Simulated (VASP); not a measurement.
SbAs, 2 atoms in the cell. The cell holds a slab with vacuum, 2 atoms: a = 3.830 Å, b = 3.830 Å, c = 28.000 Å, α = 90.00°, β = 90.00°, γ = 120.00°. 

| Item | Value |
| --- | --- |
| Program | VASP 6.6.1 |
| Task | single point |
| Functional | PBE |
| Dispersion | D3(BJ) |
| Potentials or basis | VASP PAW PBE potentials, release 64 (As, Sb) |
| Cutoff | 400 eV |
| k mesh | 9 × 9 × 1 |
| Occupations | gaussian, width 0.02 eV |
| Spin | no spin polarisation |
| Dipole correction | yes |
| Further INCAR settings | ALGO = Normal; EDIFF = 1e-06; NBANDS = 12; NELMDL = -8 |

Potentials or basis: VASP PAW PBE potentials, release 64 (As, Sb).

Run with:

```sh
$ cat potpaw_PBE.64/As/POTCAR potpaw_PBE.64/Sb/POTCAR > POTCAR
$ mpirun -np 1 vasp_std > vasp.out
```

Hardware: 1 thread of Intel(R) Xeon(R) 6975P-C (Granite Rapids) (shared host).

Problem. How long does it take, and how much memory?

Solution. Wall time 38 s on 1 thread of Intel(R) Xeon(R) 6975P-C (Granite Rapids), on a shared host, peak memory 0.38 GiB. Counts: scf iterations 26, k points 12.
